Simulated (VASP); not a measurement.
## Nb: single point with LDA

Nb:

```
Nb
1.0
     0.00000    2.11500    2.11500
     2.11500    0.00000    2.11500
     2.11500    2.11500    0.00000
Nb
1
Direct
  0.00000 0.00000 0.00000
```

This isn't the form of Nb at room conditions, which is bcc.

```yaml
Program: VASP 6.6.1
Task: single point
Functional: LDA
Potentials_or_basis: VASP PAW LDA potentials, release 64 (Nb_sv)
Cutoff: 500 eV
k_mesh: 13 × 13 × 13
Occupations: fermi-dirac, width 0.05 eV
Spin: collinear spin
Starting_moments: "[0.5] μB"
Fixed_moment: 0.5 μB
```

The pressure is -10.5 GPa and the net moment is 0.50 μB per cell. The site moments are Nb +0.33 μB. The valence electrons inside the program's atomic spheres are Nb 10.66.

Run time: 27 s on 1 thread of Intel(R) Xeon(R) Processor (Emerald Rapids), on a shared host, peak memory 0.16 GiB.

Caveat: the cell stands under tension; the total moment is fixed, so each spin has its own Fermi level and the state may be an excited one.
